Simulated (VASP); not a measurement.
Input of a VASP 6.6.1 run:

INCAR

```
  PREC = Accurate
  ENCUT = 520
  EDIFF = 1E-6
  ISMEAR = -1
  SIGMA = 0.05
  LREAL = Auto
  LASPH = T
  NELM = 120
  ALGO = Normal
  ISIF = 2
  LWAVE = F
  LCHARG = F
  GGA = PE
  IVDW = 12
  NBANDS = 92
  GGA_COMPAT = F
  NELMDL = -8
```

File KPOINTS:

```
Automatic mesh
0
Gamma
  1 1 1
```

The input POSCAR:

```
B16CN16O
1.0
   10.0400000000      0.0000000000      0.0000000000
   -5.0200000000      8.6948950000      0.0000000000
    0.0000000000      0.0000000000     13.0000000000
B N C O
16 16 1 1
Direct
    0.0009328476      0.0029979660      0.0717041538
    0.0009443285      0.2530004100      0.0714156923
    0.0008778588      0.5029796220      0.0706073077
    0.0009292129      0.7530078282      0.0712686154
    0.2509591752      0.0030348843      0.0713369231
    0.2509539442      0.2530220319      0.0716320000
    0.2510161194      0.5030266610      0.0708240000
    0.2510517092      0.7530745340      0.0701348462
    0.5009409224      0.0029965859      0.0710733846
    0.5009359904      0.2530253672      0.0715921538
    0.5009292280      0.5030357468      0.0715507692
    0.5009085887      0.7529898866      0.0711080000
    0.7509115713      0.0029777243      0.0715746154
    0.7509099555      0.2529928193      0.0714562308
    0.7509140726      0.5030132049      0.0715516154
    0.7509166394      0.7530059880      0.0717160000
    0.1676102327      0.0863385929      0.0716751538
    0.1676110497      0.3363647290      0.0714131538
    0.1675750980      0.5863378454      0.0700132308
    0.1676327032      0.8363225778      0.0709351538
    0.4176022770      0.0863410081      0.0713806923
    0.4176011220      0.3363488576      0.0716420769
    0.4175898536      0.5863462411      0.0710468462
    0.4176055181      0.8363598410      0.0703385385
    0.6676013088      0.0863436534      0.0714350769
    0.6676081979      0.3363496626      0.0715556923
    0.6676055095      0.5863442859      0.0716836154
    0.6675872924      0.8363323536      0.0715708462
    0.9176063956      0.0863422733      0.0716695385
    0.9176085974      0.3363526529      0.0712230769
    0.9176298503      0.5863433658      0.0711520000
    0.9176179933      0.8363341938      0.0716833077
    0.2175901956      0.6742909489      0.3143583846
    0.1010245944      0.6600479937      0.3342933077
```

Potentials or basis: VASP PAW PBE potentials, release 64 (B, N, C, O).

The run is started by

```console
$ cat potpaw_PBE.64/B/POTCAR potpaw_PBE.64/N/POTCAR potpaw_PBE.64/C/POTCAR potpaw_PBE.64/O/POTCAR > POTCAR
$ mpirun -np 1 vasp_gam > vasp.out
```

(1) Estimate the dispersion energy per atom.

(2) What does it give for the band gap on the k mesh?

(3) What does it give for the largest force?

Results:

(1) -0.077 eV.

(2) 4.63 eV.

(3) 0.940 eV/Å.

Caveat: the k points lie up to 0.72 Å⁻¹ apart; there is no dipole correction, which matters where the two faces differ.

Run time: the PBE+D3(BJ) single point behind this (34 atoms in its input) took 5.3 min of wall time on one MPI rank of Intel Xeon (Emerald Rapids). The host was shared, so the time is rough.
